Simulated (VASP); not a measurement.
# H10SO4 in VASP: further runs, part 2 of 2

VASP 6.6.1. The steps go on from the part before.

### 4 Single point, r2SCAN+D3(BJ)

Input file POSCAR:

```
H10SO4
1.0
    6.1622400000      0.0000000000      0.0000000000
    0.0000000000      6.1622400000      0.0000000000
    0.0000000000      0.0000000000      6.1622400000
O H S
4 10 1
Direct
    0.7680903738      0.5653293186      0.4838061182
    0.0309517795      0.3885098052      0.1910931098
    0.3960460127      0.3816914181      0.6912970394
    0.8362454214      0.2464681960      0.8232251202
    0.7646133134      0.7207918926      0.4717123200
    0.8590619814      0.5122202556      0.3620146572
   -0.0311611392      0.3366774830      0.0523042926
    0.1506102771      0.4815227589      0.1520142342
    0.5046158048      0.4483961706      0.5987995334
    0.3580748798      0.2489436397      0.6159680866
    0.6798405868      0.2557787930      0.8403546389
    0.8614935618      0.3594141101      0.7153681610
    0.1237236198      1.0569021157      0.3597187572
    0.1713895915      0.8092239953      0.5603411038
    0.2835639354      0.9135936477      0.4047257275
```

Input file INCAR.step1:

```
PREC = Accurate
ENCUT = 910
ISMEAR = -1
SIGMA = 0.02
LREAL = Auto
LASPH = T
NELM = 120
NBANDS = 33
GGA = PE
ALGO = Normal
EDIFF = 1E-5
LWAVE = T
LCHARG = F
GGA_COMPAT = F
```

Input file INCAR.step2:

```
PREC = Accurate
ENCUT = 910
EDIFF = 1E-6
ISMEAR = -1
SIGMA = 0.02
LREAL = Auto
LASPH = T
NELM = 120
ALGO = Normal
ISIF = 2
LWAVE = F
LCHARG = F
METAGGA = R2SCAN
LMIXTAU = T
IVDW = 12
VDW_S6 = 1.0
VDW_S8 = 0.78981345
VDW_A1 = 0.49484001
VDW_A2 = 5.73083694
NBANDS = 33
ISTART = 1
GGA_COMPAT = F
```

Input file KPOINTS:

```
regular mesh
0
Gamma
  1 1 1
```

Potentials or basis: VASP PAW PBE potentials, release 64 (O_h, H_h, S).

Command:

```sh
$ cat potpaw_PBE.64/O_h/POTCAR potpaw_PBE.64/H_h/POTCAR potpaw_PBE.64/S/POTCAR > POTCAR
$ cp INCAR.step1 INCAR
$ mpirun -np 1 vasp_gam > vasp.out
$ cp INCAR.step2 INCAR
$ mpirun -np 1 vasp_gam > vasp.out
```

OUTCAR:

```text
PREC = Accurate
   ENCUT = 910
   EDIFF = 1E-6
   ISMEAR = -1
   LREAL = Auto
   LASPH = T
   NELM = 120
   ISIF = 2
   METAGGA = R2SCAN
   IVDW = 12
   ISTART = 1
 IVDW          = 12

 ion  position               nearest neighbor table
   1  0.768  0.565  0.484-   5 0.96   6 0.99
   2  0.031  0.389  0.191-   8 0.96   7 0.99
   3  0.396  0.382  0.691-  10 0.97   9 0.97
   4  0.836  0.246  0.823-  11 0.97  12 0.97
   5  0.765  0.721  0.472-   1 0.96
   6  0.859  0.512  0.362-   1 0.99
   7  0.969  0.337  0.052-   2 0.99
   8  0.151  0.482  0.152-   2 0.96
   9  0.505  0.448  0.599-   3 0.97
  10  0.358  0.249  0.616-   3 0.97
  11  0.680  0.256  0.840-   4 0.97
  12  0.861  0.359  0.715-   4 0.97
  13  0.124  0.057  0.360-  15 1.35
  14  0.171  0.809  0.560-  15 1.35
[... 200 lines left out ...]
      5     -16.7453      2.00000
      6     -11.2283      2.00000
[... 24 lines left out ...]
     31       7.0002      0.00000
     32       7.4591      0.00000
 [bands above 32 left out]

------------------------ aborting loop because EDIFF is reached ----------------------------------------

 Edisp (eV)   -0.21658

 E8    (eV) :    -0.0357

  FORCE on cell =-STRESS in cart. coord.  units (eV):
  Direction    XX          YY          ZZ          XY          YZ          ZX
  --------------------------------------------------------------------------------------
  -------------------------------------------------------------------------------------
  Total      -0.92377    -1.55210    -0.65226     0.32308     0.13090     0.06035
  in kB      -6.32497   -10.62710    -4.46596     2.21211     0.89625     0.41322
  external pressure =       -7.14 kB  Pullay stress =        0.00 kB

 VOLUME and BASIS-vectors are now :
 -----------------------------------------------------------------------------
  energy-cutoff  :      910.00
  volume of cell :      234.00
      direct lattice vectors                 reciprocal lattice vectors
     6.162240000  0.000000000  0.000000000     0.162278652  0.000000000  0.000000000
     0.000000000  6.162240000  0.000000000     0.000000000  0.162278652  0.000000000
     0.000000000  0.000000000  6.162240000     0.000000000  0.000000000  0.162278652

 POSITION                                       TOTAL-FORCE (eV/Angst)
 -----------------------------------------------------------------------------------
      4.73316      3.48369      2.98133        -0.006449     -0.031883      0.013430
      0.19073      2.39409      1.17756         0.077910     -0.000352     -0.100984
      2.44053      2.35207      4.25994        -0.009383     -0.050753      0.039496
      5.15314      1.51880      5.07291        -0.050811      0.147994     -0.021169
      4.71173      4.44169      2.90680         0.008193      0.001081      0.006678
      5.29375      3.15642      2.23082        -0.019776      0.009787      0.063092
      5.97022      2.07469      0.32231        -0.038253      0.010696      0.039208
      0.92810      2.96726      0.93675        -0.049380     -0.051843      0.022402
      3.10956      2.76312      3.68995         0.100060      0.060949     -0.066514
      2.20654      1.53405      3.79574        -0.041310      0.021665      0.021133
      4.18934      1.57617      5.17847         0.041759     -0.018539     -0.033989
      5.30873      2.21480      4.40827        -0.000324     -0.075333      0.050728
      0.76241      0.35064      2.21667         0.160596     -0.115413      0.053030
      1.05614      4.98663      3.45296         0.063923      0.107591     -0.127211
      1.74739      5.62978      2.49402        -0.236752     -0.015647      0.040670
 -----------------------------------------------------------------------------------
    total drift:                                0.004076     -0.000625     -0.006020

  FREE ENERGIE OF THE ION-ELECTRON SYSTEM (eV)
  ---------------------------------------------------
  free  energy   TOTEN  =       -78.7825775701 eV

  energy  without entropy=      -78.7825775701  energy(sigma->0) =      -78.78257757
```

OUTCAR.step1:

```text
PREC = Accurate
   ENCUT = 910
   ISMEAR = -1
   LREAL = Auto
   LASPH = T
   NELM = 120
[... 280 lines left out ...]
      5.30873      2.21480      4.40827         0.068940      0.232365     -0.234903
      0.76241      0.35064      2.21667        -0.014276      0.041109     -0.005347
      1.05614      4.98663      3.45296        -0.065107      0.007042      0.034722
      1.74739      5.62978      2.49402         0.081620     -0.029917     -0.075316
 -----------------------------------------------------------------------------------
    total drift:                                0.004498     -0.000281     -0.002699

  FREE ENERGIE OF THE ION-ELECTRON SYSTEM (eV)
  ---------------------------------------------------
  free  energy   TOTEN  =       -69.8728484515 eV

  energy  without entropy=      -69.8728484515  energy(sigma->0) =      -69.87284845
```

OSZICAR.step1:

```text
N       E                     dE             d eps       ncg     rms          rms(c)
DAV:   1     0.477685336870E+03    0.47769E+03   -0.24585E+04    66   0.158E+03
DAV:   2     0.264983747985E+02   -0.45119E+03   -0.41874E+03    99   0.287E+02
DAV:   3    -0.722172071636E+02   -0.98716E+02   -0.97632E+02    83   0.146E+02
DAV:   4    -0.765649163818E+02   -0.43477E+01   -0.43289E+01    84   0.336E+01
DAV:   5    -0.766832639892E+02   -0.11835E+00   -0.11824E+00    92   0.529E+00    0.190E+01
DAV:   6    -0.702161675571E+02    0.64671E+01   -0.19973E+01    84   0.218E+01    0.829E+00
DAV:   7    -0.699954707863E+02    0.22070E+00   -0.13569E+00    84   0.540E+00    0.516E+00
DAV:   8    -0.698744336403E+02    0.12104E+00   -0.28806E-01    92   0.344E+00    0.605E-01
DAV:   9    -0.698713436809E+02    0.30900E-02   -0.35036E-02    84   0.111E+00    0.318E-01
DAV:  10    -0.698733629105E+02   -0.20192E-02   -0.60851E-03    68   0.457E-01    0.135E-01
DAV:  11    -0.698731911594E+02    0.17175E-03   -0.77677E-04    84   0.183E-01    0.815E-02
DAV:  12    -0.698729872180E+02    0.20394E-03   -0.26239E-04    68   0.934E-02    0.392E-02
DAV:  13    -0.698728572849E+02    0.12993E-03   -0.10130E-04    92   0.625E-02    0.191E-02
DAV:  14    -0.698728484515E+02    0.88334E-05   -0.15137E-05    60   0.252E-02
   1 F= -.69872848E+02 E0= -.69872848E+02  d E =-.935473E-11
```

It took 2.9 min on 1 thread of AMD EPYC 7R43 (Zen 3), shared host; peak memory 0.57 GiB.

What came out:

```yaml
Free_energy: -78.7826 eV
Pressure: -0.7 GPa
Largest_force: 0.241 eV/Å
Band_gap_on_the_k_mesh: 5.03 eV
Dispersion_energy_per_atom: -0.014 eV
```

Forces on the atoms (eV/Å):
```
O   -0.006 -0.032  0.013
O    0.078  0.000 -0.101
O   -0.009 -0.051  0.039
O   -0.051  0.148 -0.021
H    0.008  0.001  0.007
H   -0.020  0.010  0.063
H   -0.038  0.011  0.039
H   -0.049 -0.052  0.022
H    0.100  0.061 -0.067
H   -0.041  0.022  0.021
H    0.042 -0.019 -0.034
H    0.000 -0.075  0.051
H    0.161 -0.115  0.053
H    0.064  0.108 -0.127
S   -0.237 -0.016  0.041
```

Stress tensor (GPa, compression positive):
```
-0.63  0.22  0.04
 0.22 -1.06  0.09
 0.04  0.09 -0.45
```

Caveat: the k points lie up to 1.02 Å⁻¹ apart; the cutoff is under 1.25 times the usual one of these potentials, so pressure, stress and relaxed cells hold a basis-set (Pulay) error; the PAW data sets were made with another functional, which shifts forces and pressure a little.
